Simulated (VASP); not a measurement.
Wanted: the native input for a VASP 6.6.1 run.

```
Task                   : single point
Functional             : r2SCAN
Potentials or basis    : VASP PAW PBE potentials, release 64 (H, B, Co)
Cutoff                 : 520 eV
k mesh                 : 8 × 8 × 3
Occupations            : fermi-dirac, width 0.0318 eV
Spin                   : no spin polarisation
Dipole correction      : no
Further INCAR settings : ALGO = Normal; EDIFF = 1e-06; NBANDS = 34
```

Crystal: CoB3H3.

```
H B Co
1.0
     2.76579    0.00000    0.00000
     1.38290   -3.67058    0.00000
     0.00000    0.00000   -9.35122
H B Co
6 6 2
Direct
  0.21010 0.57980 0.89360
  0.78990 0.42020 0.39360
  0.78990 0.42020 0.10640
  0.21010 0.57980 0.60640
  0.50000 0.00000 0.75000
  0.50000 0.00000 0.25000
  0.90710 0.18580 0.88640
  0.09290 0.81420 0.38640
  0.09290 0.81420 0.11360
  0.90710 0.18580 0.61360
  0.79530 0.40940 0.75000
  0.20470 0.59060 0.25000
  0.50000 0.00000 0.00000
  0.50000 0.00000 0.50000
```

One way to write it, as run:

POSCAR

```
CoB3H3
1.0
    2.7657910000      0.0000000000      0.0000000000
    1.3828960000     -3.6705790000      0.0000000000
    0.0000000000      0.0000000000     -9.3512160000
H B Co
6 6 2
Direct
    0.2101000000      0.5798000000      0.8936000000
    0.7899000000      0.4202000000      0.3936000000
    0.7899000000      0.4202000000      0.1064000000
    0.2101000000      0.5798000000      0.6064000000
    0.5000000000      0.0000000000      0.7500000000
    0.5000000000      0.0000000000      0.2500000000
    0.9071000000      0.1858000000      0.8864000000
    0.0929000000      0.8142000000      0.3864000000
    0.0929000000      0.8142000000      0.1136000000
    0.9071000000      0.1858000000      0.6136000000
    0.7953000000      0.4094000000      0.7500000000
    0.2047000000      0.5906000000      0.2500000000
    0.5000000000      0.0000000000      0.0000000000
    0.5000000000      0.0000000000      0.5000000000
```

INCAR.step1

```
ALGO     = Normal         # electronic algorithm
EDIFF    = 1E-4           # SCF threshold, eV
ENCUT    = 520            # plane-wave cutoff, eV
GGA      = PE             # functional
ISMEAR   = -1             # smearing method
LASPH    = T              # aspherical terms in the spheres
LCHARG   = F              # write CHGCAR
LREAL    = F              # projectors in reciprocal space
LWAVE    = T              # write WAVECAR
NBANDS   = 34             # bands
NELM     = 100            # most SCF steps
PREC     = Accurate       # precision mode
SIGMA    = 0.0318         # smearing width, eV
```

INCAR.step2

```
ALGO     = Normal         # electronic algorithm
EDIFF    = 1E-6           # SCF threshold, eV
ENCUT    = 520            # plane-wave cutoff, eV
ISIF     = 2              # what is computed and relaxed
ISMEAR   = -1             # smearing method
ISTART   = 1            
LASPH    = T              # aspherical terms in the spheres
LCHARG   = F              # write CHGCAR
LMIXTAU  = T            
LREAL    = F              # projectors in reciprocal space
LWAVE    = F              # write WAVECAR
METAGGA  = R2SCAN         # meta-GGA
NBANDS   = 34             # bands
NELM     = 100            # most SCF steps
PREC     = Accurate       # precision mode
SIGMA    = 0.0318         # smearing width, eV
```

KPOINTS

```
k-points
0
Gamma
  8 8 3
```

Potentials or basis: VASP PAW PBE potentials, release 64 (H, B, Co).

The run is started by

```bash
$ cat potpaw_PBE.64/H/POTCAR potpaw_PBE.64/B/POTCAR potpaw_PBE.64/Co/POTCAR > POTCAR
$ cp INCAR.step1 INCAR
$ mpirun -np 1 vasp_std > vasp.out
$ cp INCAR.step2 INCAR
$ mpirun -np 1 vasp_std > vasp.out
```

Results of the run:

```yaml
Pressure: 13.2 GPa
Largest_force: 3.576 eV/Å
Band_gap_on_the_k_mesh: zero (bands 21 and 22 overlap by 0.86 eV)
```

Caveat: the stress differs along the axes, from 1 to 29 GPa; the PAW data sets were made with another functional, which shifts forces and pressure a little; the run has no spin polarisation.

Wall time 18 min on 1 thread of AMD EPYC 7R13, on a shared host, peak memory 0.27 GiB.
